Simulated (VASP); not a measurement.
The system is In3Se.

```
In Se
1.0
     4.79373   -0.00104    0.00355
    -0.00104    4.80272   -0.01677
     0.00355   -0.01677    4.77429
In Se
3 1
Direct
  0.99830 0.50594 0.49040
  0.49168 0.99627 0.49233
  0.49981 0.49805 0.99648
  0.99399 0.99647 0.98962
```

Base run:

- Program: VASP 6.6.1
- Functional: PBE
- Potentials or basis: VASP PAW PBE potentials, release 64 (In_d, Se)
- Cutoff: 520 eV
- k mesh: 6 × 6 × 6
- Occupations: gaussian, width 0.1 eV
- Spin: no spin polarisation

Its results: band gap on the k mesh zero (an odd number of electrons rules out a gap without spin polarisation); pressure 0.0 GPa; largest force 0.080 eV/Å.

**Question.** The run is repeated on the same cell with these changes: cutoff from 520 eV to 500 eV; k mesh from 6 × 6 × 6 to 2 × 2 × 2. What comes out?

**Answer.** Band gap on the k mesh zero (an odd number of electrons rules out a gap without spin polarisation); pressure 3.3 GPa; largest force 0.144 eV/Å.

Caveats: some runs use coarse meshes; spin-orbit coupling is left out, which moves the levels of the heavy elements.

Run times: of two timed runs behind this (PBE single point; inputs of 4 atoms), the shorter took 24 s of wall time and the longer 2.4 min, on one MPI rank of Intel Xeon 8481C or Intel Xeon Platinum 8488C (Sapphire Rapids). Launch command: `mpirun -np 1 vasp_std > vasp.out`. The hosts were shared with other jobs, which can slow a run.
